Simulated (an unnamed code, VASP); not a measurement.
## Ag: VASP beside the unnamed code

```
Ag
1.0
    -1.72524    1.72524    1.46646
     1.72524   -1.72524    1.46646
     1.72524    1.72524   -1.46646
Ag
1
Direct
  0.00000 0.00000 0.00000
```

Alike in both runs: task single point; functional r2SCAN; k mesh 28 × 28 × 28; occupations gaussian, width 0.15 eV; no spin polarisation.

|  | VASP | unnamed code |
| --- | --- | --- |
| version | VASP 6.6.1 | unnamed code |
| potentials or method | VASP PAW PBE potentials, release 64 (Ag) | scalar-relativistic, plane waves, PAW |
| plane-wave cutoff (eV) | 520 | 500 |
| valence electrons in the cell | 11 | 19 |

```tsv
	VASP	unnamed code	unnamed code less VASP
gap on the k mesh at the Fermi level (eV)	none	none	-
pressure (GPa)	0.3	0.1	-0.14
traceless stress, the component that is largest in VASP (GPa)	1.06	1.05	-0.008
```

VASP's potentials were made for PBE, not for r2SCAN. A gap of «none» marks a metal or a gap that the smearing closes. VASP's potentials hold 11 valence electrons a cell and the unnamed code's 19, so a difference there can come from the potentials and not from the codes.

Run times:

|  | VASP | unnamed code |
| --- | --- | --- |
| wall time | not given | 131 s |
| run on | 1 core | 1 thread |
| processor | Intel Xeon Platinum 8488C (Sapphire Rapids) | Intel Xeon at 2.5 GHz (Skylake/Cascade Lake) |
| launch command | `mpirun -np 1 vasp_std > vasp.out` | `dft run input.yaml --threads 1 --pin off --max-ram 2560MiB --backend cpu --events-out ev --progress --plain --runs-dir out` |

Each time is that of a single run on a shared host, so it is rough. A run may also have computed things that aren't shown. The unnamed code was a development build. These times show the scale of the cost.
